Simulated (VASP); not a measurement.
# Be (P6_3/mmc) in VASP: notebook

Be is run at these levels: revPBE; tasks: single point, relaxation of cell and atoms.

Program: VASP 6.6.1. These are calculated values, not measurements. Logs are shortened: lines on timing, memory, paths and dates and some standing lists are left out, and cuts for length are marked.

**1. The cell of the first run**

Symmetry: P6_3/mmc, No. 194, hexagonal system. The conventional cell has a = 2.272 Å, b = 2.272 Å, c = 7.227 Å, α = 90.00°, β = 90.00°, γ = 120.00°. Be (site symmetry -3m) has 12 Be at 2.23 to 2.27 Å within 3.0 Å. Be (site symmetry -6m2) has 12 Be at 2.23 to 2.27 Å within 3.0 Å.

**2. Single point, revPBE**

INCAR reads:

```
ALGO = Normal
EDIFF = 1E-6
ENCUT = 600
GGA = RE
GGA_COMPAT = F
ISIF = 2
ISMEAR = -1
LASPH = T
LCHARG = F
LREAL = F
LWAVE = F
NBANDS = 12
NELM = 120
PREC = Accurate
SIGMA = 0.1
```

KPOINTS reads:

```
k-points
0
Gamma
  16 16 5
```

POSCAR reads:

```
Be
1.0
    2.2719206993      0.0000000000      0.0000000000
   -1.1359603497      1.9675410410      0.0000000000
    0.0000000000      0.0000000000      7.2270718984
Be
4
Direct
    1.0000000000      1.0000000000      1.0000000000
    1.0000000000      1.0000000000      0.5000000000
    0.3333333333      0.6666666667      0.2500000000
    0.6666666667      0.3333333333      0.7500000000
```

Potentials or basis: VASP PAW PBE potentials, release 64 (Be).

The run is started by

```sh
cat potpaw_PBE.64/Be/POTCAR > POTCAR
mpirun -np 1 vasp_std > vasp.out
```

OUTCAR:

```text
EDIFF = 1E-6
   ENCUT = 600
   GGA = RE
   ISIF = 2
   ISMEAR = -1
   LASPH = T
   LREAL = F
   NELM = 120
   PREC = Accurate

 ion  position               nearest neighbor table
   1  0.000  0.000  0.000-   3 2.23   4 2.23   4 2.23   3 2.23   4 2.23   3 2.23
   2  0.000  0.000  0.500-   3 2.23   4 2.23   4 2.23   3 2.23   4 2.23   3 2.23
   3  0.333  0.667  0.250-   1 2.23   2 2.23   1 2.23   2 2.23   1 2.23   2 2.23
   4  0.667  0.333  0.750-   1 2.23   2 2.23   1 2.23   2 2.23   1 2.23   2 2.23

  LATTYP: Found a hexagonal cell.
 ALAT       =     2.2719206993
 C/A-ratio  =     3.1810405621

  Lattice vectors:

 A1 = (   2.2719206993,   0.0000000000,   0.0000000000)
 A2 = (  -1.1359603497,   1.9675410410,   0.0000000000)
 A3 = (   0.0000000000,   0.0000000000,   7.2270718984)

Analysis of symmetry for initial positions (statically):
=====================================================================
 Subroutine PRICEL returns:
 Original cell was already a primitive cell.

 Routine SETGRP: Setting up the symmetry group for a
 hexagonal supercell.

 Subroutine GETGRP returns: Found 24 space group operations
 (whereof 12 operations were pure point group operations)
 out of a pool of 24 trial point group operations.

The static configuration has the point symmetry D_3d.
 The point group associated with its full space group is D_6h.

Analysis of symmetry for dynamics (positions and initial velocities):
=====================================================================
 Subroutine PRICEL returns:
 Original cell was already a primitive cell.

 Routine SETGRP: Setting up the symmetry group for a
 hexagonal supercell.

 Subroutine GETGRP returns: Found 24 space group operations
 (whereof 12 operations were pure point group operations)
 out of a pool of 24 trial point group operations.

The dynamic configuration has the point symmetry D_3d.
 The point group associated with its full space group is D_6h.

 Subroutine INISYM returns: Found 24 space group operations
 (whereof 12 operations are pure point group operations),
 and found     1 'primitive' translations

----------------------------------------------------------------------------------------

                                     Primitive cell

  volume of cell :      32.3057

  direct lattice vectors                    reciprocal lattice vectors
     2.271920699  0.000000000  0.000000000     0.440156208  0.254124305  0.000000000
    -1.135960350  1.967541041  0.000000000     0.000000000  0.508248610  0.000000000
     0.000000000  0.000000000  7.227071898     0.000000000  0.000000000  0.138368625

  length of vectors
     2.271920699  2.271920699  7.227071898     0.508248610  0.508248610  0.138368625

  position of ions in fractional coordinates (direct lattice)
     0.000000000  0.000000000  0.000000000
     0.000000000  0.000000000  0.500000000
     0.333333333  0.666666667  0.250000000
     0.666666667  0.333333333  0.750000000

  ion indices of the primitive-cell ions
   primitive index   ion index
                 1           1
                 2           2
                 3           3
                 4           4

----------------------------------------------------------------------------------------

 KPOINTS: k-points

Automatic generation of k-mesh.
 Grid dimensions read from file:
 generate k-points for:   16   16    5

 Generating k-lattice:

  Cartesian coordinates                     Fractional coordinates (reciprocal lattice)
     0.027509763  0.015882769  0.000000000     0.062500000 -0.000000000  0.000000000
     0.000000000  0.031765538  0.000000000     0.000000000  0.062500000  0.000000000
     0.000000000  0.000000000  0.027673725     0.000000000  0.000000000  0.200000000

  Length of vectors
     0.031765538  0.031765538  0.027673725

  Shift w.r.t. Gamma in fractional coordinates (k-lattice)
     0.000000000  0.000000000  0.000000000

 Subroutine IBZKPT returns following result:
 ===========================================

 Found     90 irreducible k-points:

 Following reciprocal coordinates:
            Coordinates               Weight
  0.000000  0.000000  0.000000      1.000000
  0.062500 -0.000000  0.000000      6.000000
  0.125000 -0.000000  0.000000      6.000000
  0.187500 -0.000000  0.000000      6.000000
  0.250000 -0.000000  0.000000      6.000000
  0.312500 -0.000000  0.000000      6.000000
[... 16 lines left out ...]
  0.187500  0.187500  0.000000      6.000000
  0.250000  0.187500  0.000000     12.000000
 [... further k-points ...]
   k-points           NKPTS =     90   k-points in BZ     NKDIM =     90   number of bands    NBANDS=     12
   number of dos      NEDOS =    301   number of ions     NIONS =      4
   total plane-waves  NPLWV =  19440
   dimension x,y,z NGX =    18 NGY =   18 NGZ =   60
   dimension x,y,z NGXF=    36 NGYF=   36 NGZF=  120
   ions per type =               4
   NGX,Y,Z   is equivalent  to a cutoff of  13.17, 13.17, 13.80 a.u.
   NGXF,Y,Z  is equivalent  to a cutoff of  26.34, 26.34, 27.60 a.u.
 SYSTEM =  unknown system
   PREC   = accura    normal or accurate (medium, high low for compatibility)
   ISTART =      0    job   : 0-new  1-cont  2-samecut
   ICHARG =      2    charge: 1-file 2-atom 10-const
   ISPIN  =      1    spin polarized calculation?
   LNONCOLLINEAR =      F non collinear calculations
   LSORBIT =      F    spin-orbit coupling
   LASPH  =      T    aspherical Exc in radial PAW
   ENCUT  =  600.0 eV  44.10 Ry    6.64 a.u.   4.54  4.54 14.43*2*pi/ulx,y,z
   NELM   =    120;   NELMIN=  2; NELMDL= -5     # of ELM steps
   EDIFF  = 0.1E-05   stopping-criterion for ELM
   LREAL  =      F    real-space projection
   EDIFFG = 0.1E-04   stopping-criterion for IOM
   NSW    =      0    number of steps for IOM
   IBRION =     -1    ionic relax: 0-MD 1-quasi-New 2-CG
   NFREE  =      0    steps in history (QN), initial steepest desc. (CG)
   ISIF   =      2    stress and relaxation
   ISYM   =      2    0-nonsym 1-usesym 2-fastsym
   POTIM  = 0.5000    time-step for ionic-motion
   TEBEG  =    0.0;   TEEND  =   0.0 temperature during run
   PSTRESS=    0.0 pullay stress
   NELECT =       8.0000    total number of electrons
   NUPDOWN=      -1.0000    fix difference up-down
   EMIN   =  10.00;   EMAX   =-10.00  energy-range for DOS
   EFERMI =   0.00;   METHOD = LEGACY
   ISMEAR =    -1;   SIGMA  =   0.10  broadening in eV -4-tet -1-fermi 0-gaus
   EFERMI_NEDOS =   21; number of points for ismear=-14 and -15
   IALGO  =     38    algorithm
   IMIX   =      4    mixing-type and parameters
     AMIX     =   0.40;   BMIX     =  1.00
     AMIX_MAG =   1.60;   BMIX_MAG =  1.00
  volume/ion in A,a.u.               =       8.08        54.50
  Fermi-wavevector in a.u.,A,eV,Ry     =   1.028044  1.942722 14.379651  1.056875
  Thomas-Fermi vector in A             =   2.162020
   LORBIT       =      0    0 simple, 1 ext, 2 COOP (PROOUT), +10 PAW based schemes
   GGA     = RE    functional components
   LHFCALC =     F    Hartree Fock is set to
   AEXX    =    0.0000 exact exchange contribution
   IVDW    =     0    specifies the selected vdW correction
   LEPSILON=     F    determine dielectric tensor
   LRPA    =     F    only Hartree local field effects (RPA)
 non-spin polarized calculation
  energy-cutoff  :      600.00
  volume of cell :       32.31
 maximum number of plane-waves:      1103
   NGX =  9   NGY =  9   NGZ = 29

 number of electron       8.0000000 magnetization

 Free energy of the ion-electron system (eV)
  ---------------------------------------------------
  ext. energy  EPLUGINS =         0.00000000
  ---------------------------------------------------
  free energy    TOTEN  =       -14.11201448 eV

  energy without entropy =      -14.10506522  energy(sigma->0) =      -14.10853985

 E-fermi :   7.0172     XC(G=0): -10.5385

 val. band max:        6.9942980809   @ k =   0.3125   0.3125   0.4000
 cond. band min:       7.0321508034   @ k =   0.3125   0.1250   0.0000
 fundamental gap:      0.0378527225
 Fermi energy:         7.0172113100

 k-point     1 :       0.0000    0.0000    0.0000
  band No.  band energies     occupation
      1      -4.3473      2.00000
      2      -2.2297      2.00000
      3      -2.2049      2.00000
      4       2.4750      2.00000
      5       7.7691      0.00109
      6      17.1976      0.00000
      7      17.2007      0.00000
      8      23.1038      0.00000
      9      23.1038      0.00000
     10      24.2481      0.00000
     11      24.2504      0.00000
     12      24.5870      0.00000

 k-point     2 :       0.0625   -0.0000    0.0000
  band No.  band energies     occupation
      1      -4.2344      2.00000
      2      -2.1145      2.00000
      3      -2.0896      2.00000
      4       2.6210      2.00000
      5       7.8087      0.00073
      6      17.2282      0.00000
      7      17.2421      0.00000
      8      22.1258      0.00000
      9      22.3499      0.00000
     10      23.7945      0.00000
     11      23.9750      0.00000
     12      24.0445      0.00000

 k-point     3 :       0.1250   -0.0000    0.0000
  band No.  band energies     occupation
      1      -3.8958      2.00000
      2      -1.7698      2.00000
      3      -1.7447      2.00000
      4       3.0584      2.00000
      5       7.9193      0.00024
      6      17.2064      0.00000
      7      17.3202      0.00000
      8      20.1556      0.00000
      9      21.0285      0.00000
     10      22.0090      0.00000
     11      22.2185      0.00000
     12      23.1789      0.00000
[... 286 lines left out ...]
 k-point    23 :       0.1875    0.1875    0.0000
  band No.  band energies     occupation
      1      -1.2912      2.00000
      2       0.8270      2.00000
      3       0.8493      2.00000
      4       6.3587      1.99724
      5       8.3634      0.00000
      6      12.3911      0.00000
      7      13.8953      0.00000
      8      14.4068      0.00000
      9      14.9297      0.00000
     10      16.0443      0.00000
     11      18.1428      0.00000
     12      19.2416      0.00000

 k-point    24 :       0.2500    0.1875    0.0000
  band No.  band energies     occupation
      1      -0.1589      2.00000
      2       1.9152      2.00000
      3       1.9298      2.00000
      4       7.7202      0.00177
      5       8.0557      0.00006
      6      10.7770      0.00000
      7      12.0421      0.00000
      8      12.2704      0.00000
      9      13.4899      0.00000
     10      15.4277      0.00000
     11      17.5741      0.00000
     12      18.9514      0.00000

 [... further k-points ...]

------------------------ aborting loop because EDIFF is reached ----------------------------------------

  FORCE on cell =-STRESS in cart. coord.  units (eV):
  Direction    XX          YY          ZZ          XY          YZ          ZX
  --------------------------------------------------------------------------------------
  -------------------------------------------------------------------------------------
  Total        0.0066657      0.0066657      0.0105221     -0.0000000     -0.0000000      0.0000000
  in kB        0.3305801      0.3305801      0.5218341     -0.0000000     -0.0000000      0.0000000
  external PRESSURE =       0.3943314 kB  Pullay stress =       0.0000000 kB

 VOLUME and BASIS-vectors are now :
 -----------------------------------------------------------------------------
  energy-cutoff  :      600.00
  volume of cell :       32.31
      direct lattice vectors                 reciprocal lattice vectors
     2.271920699  0.000000000  0.000000000     0.440156208  0.254124305  0.000000000
    -1.135960350  1.967541041  0.000000000     0.000000000  0.508248610  0.000000000
     0.000000000  0.000000000  7.227071898     0.000000000  0.000000000  0.138368625

 POSITION                                       TOTAL-FORCE (eV/Angst)
 -----------------------------------------------------------------------------------
      0.00000      0.00000      0.00000        -0.000000      0.000000      0.000000
      0.00000      0.00000      3.61354        -0.000000      0.000000      0.000000
     -0.00000      1.31169      1.80677        -0.000000      0.000000      0.000000
      1.13596      0.65585      5.42030         0.000000     -0.000000     -0.000000
 -----------------------------------------------------------------------------------
    total drift:                               -0.000000      0.000000     -0.000000

  FREE ENERGIE OF THE ION-ELECTRON SYSTEM (eV)
  ---------------------------------------------------
  free  energy   TOTEN  =       -14.1120144802 eV

  energy  without entropy=      -14.1050652201  energy(sigma->0) =      -14.10853985
```

It took 32 s on 1 thread of Intel Xeon 8481C, shared host; peak memory 0.16 GiB.

Results:

* Free energy: -14.1120 eV
* Pressure: 0.0 GPa
* Band gap on the k mesh: zero (bands 4 and 5 overlap by 1.56 eV)

Caveat: the PAW data sets were made with another functional, which shifts forces and pressure a little.

**3. Relaxation of cell and atoms, revPBE**

This run uses another cell than the first one, of 8.11 Å³/atom.

INCAR reads:

```
ALGO     = Normal         # electronic algorithm
EDIFF    = 1E-7           # SCF threshold, eV
EDIFFG   = -0.01          # ionic threshold
ENCUT    = 600            # plane-wave cutoff, eV
GGA      = RE             # functional
GGA_COMPAT= F            
IBRION   = 2              # ionic algorithm
ISIF     = 3              # what is computed and relaxed
ISMEAR   = -1             # smearing method
LASPH    = T              # aspherical terms in the spheres
LCHARG   = F              # write CHGCAR
LREAL    = F              # projectors in reciprocal space
LWAVE    = F              # write WAVECAR
NELM     = 120            # most SCF steps
NELMIN   = 4            
NSW      = 80             # ionic steps
PREC     = Accurate       # precision mode
SIGMA    = 0.1            # smearing width, eV
```

KPOINTS is that of step 2.

POSCAR reads:

```
Be
1.0
    2.2554104699      0.0000000000      0.0000000000
   -1.1277052350      1.9532427629      0.0000000000
    0.0000000000      0.0000000000      7.3661705948
Be
4
Direct
    0.0000000000      0.0000000000      0.0000000000
    0.0000000000      0.0000000000      0.5000000000
    0.3333333333      0.6666666667      0.2500000000
    0.6666666667      0.3333333333      0.7500000000
```

Potentials or basis: VASP PAW PBE potentials, release 64 (Be).

The run is started by

```sh
cat potpaw_PBE.64/Be/POTCAR > POTCAR
mpirun -np 1 vasp_std > vasp.out
```

OUTCAR:

```text
EDIFF = 1E-7
   EDIFFG = -0.01
   ENCUT = 600
   GGA = RE
   IBRION = 2
   ISIF = 3
   ISMEAR = -1
   LASPH = T
   LREAL = F
   NELM = 120
   NELMIN = 4
   NSW = 80
   PREC = Accurate

 ion  position               nearest neighbor table
   1  0.000  0.000  0.000-   3 2.26   4 2.26   4 2.26   3 2.26   4 2.26   3 2.26
   2  0.000  0.000  0.500-   3 2.26   4 2.26   4 2.26   3 2.26   4 2.26   3 2.26
   3  0.333  0.667  0.250-   1 2.26   2 2.26   1 2.26   2 2.26   1 2.26   2 2.26
   4  0.667  0.333  0.750-   1 2.26   2 2.26   1 2.26   2 2.26   1 2.26   2 2.26

  LATTYP: Found a hexagonal cell.
 ALAT       =     2.2554104699
 C/A-ratio  =     3.2660000000

  Lattice vectors:

 A1 = (   2.2554104699,   0.0000000000,   0.0000000000)
 A2 = (  -1.1277052350,   1.9532427629,   0.0000000000)
 A3 = (   0.0000000000,   0.0000000000,   7.3661705948)

Analysis of symmetry for initial positions (statically):
[... 271 lines left out ...]
 Fermi energy:         7.0238004439

 k-point     1 :       0.0000    0.0000    0.0000
  band No.  band energies     occupation
      1      -4.3452      2.00000
      2      -2.2278      2.00000
      3      -2.2029      2.00000
      4       2.4761      2.00000
      5       7.7734      0.00111
      6      17.2024      0.00000
      7      17.2054      0.00000
      8      23.1258      0.00000
[... 243 lines left out ...]
 k-point    24 :       0.2500    0.1875    0.0000
  band No.  band energies     occupation
      1      -0.1548      2.00000
      2       1.9194      2.00000
      3       1.9340      2.00000
      4       7.7256      0.00179
      5       8.0619      0.00006
      6      10.7876      0.00000
      7      12.0533      0.00000
      8      12.2810      0.00000

 [... further k-points ...]

------------------------ aborting loop because EDIFF is reached ----------------------------------------

  FORCE on cell =-STRESS in cart. coord.  units (eV):
  Direction    XX          YY          ZZ          XY          YZ          ZX
  --------------------------------------------------------------------------------------
  -------------------------------------------------------------------------------------
  Total        0.0309858      0.0309858      0.0164841     -0.0000000     -0.0000000      0.0000000
  in kB        1.5379347      1.5379347      0.8181653     -0.0000000     -0.0000000      0.0000000
  external PRESSURE =       1.2980116 kB  Pullay stress =       0.0000000 kB
[... 19 lines left out ...]
  FREE ENERGIE OF THE ION-ELECTRON SYSTEM (eV)
  ---------------------------------------------------
  free  energy   TOTEN  =       -14.1120077510 eV

  energy  without entropy=      -14.1050655913  energy(sigma->0) =      -14.10853667

 reached required accuracy - stopping structural energy minimisation
```

OSZICAR:

```text
N       E                     dE             d eps       ncg     rms          rms(c)
DAV:   1     0.405662849874E+01    0.40566E+01   -0.39427E+03  1440   0.937E+02
DAV:   2    -0.139544359716E+02   -0.18011E+02   -0.17418E+02  2288   0.119E+02
DAV:   3    -0.141713908282E+02   -0.21695E+00   -0.21050E+00  2184   0.116E+01
[... 17 lines left out ...]
       N       E                     dE             d eps       ncg     rms          rms(c)
DAV:   1    -0.141120086370E+02   -0.17837E-03   -0.19681E-03  2064   0.319E-01    0.166E-02
DAV:   2    -0.141120078897E+02    0.74733E-06   -0.70466E-06  1944   0.246E-02    0.102E-02
DAV:   3    -0.141120077536E+02    0.13615E-06   -0.81154E-07  2296   0.703E-03    0.171E-04
DAV:   4    -0.141120077510E+02    0.25122E-08   -0.10992E-08  1464   0.947E-04
   3 F= -.14112008E+02 E0= -.14108537E+02  d E =-.173942E-01
```

It took 38 s on 1 thread of Intel Xeon (Emerald Rapids), shared host; peak memory 0.16 GiB.

Results:

```
Free energy                           : -14.1120 eV
Relaxed volume                        : 8.07 Å³/atom
Relaxed cell                          : a = 2.271 Å, b = 2.271 Å, c = 7.226 Å, α = 90.00°, β = 90.00°, γ = 120.00°
Space group after relaxing (to 0.1 Å) : P6_3/mmc (No. 194)
Energy gained by relaxing             : 4.3 meV/atom
Ionic steps                           : 3
Pressure after relaxing               : 0.1 GPa
Band gap on the k mesh                : zero (bands 4 and 5 overlap by 1.56 eV)
```

The path:
```csv
step,energy change (eV),largest force (eV/Å),pressure (GPa),volume (Å³)
1,0.0000,0.0000,-0.62,32.45
2,-0.0172,0.0000,0.04,32.30
3,-0.0174,0.0000,0.13,32.28
```

Final structure:
```
Be
1.0
     2.27111    0.00000    0.00000
    -1.13556    1.96684    0.00000
     0.00000    0.00000    7.22649
Be
4
Direct
  0.00000 0.00000 0.00000
  0.00000 0.00000 0.50000
  0.33333 0.66667 0.25000
  0.66667 0.33333 0.75000
```

Caveat: the PAW data sets were made with another functional, which shifts forces and pressure a little.

The gap in the log of VASP goes by the Fermi energy; the results here count the filled bands.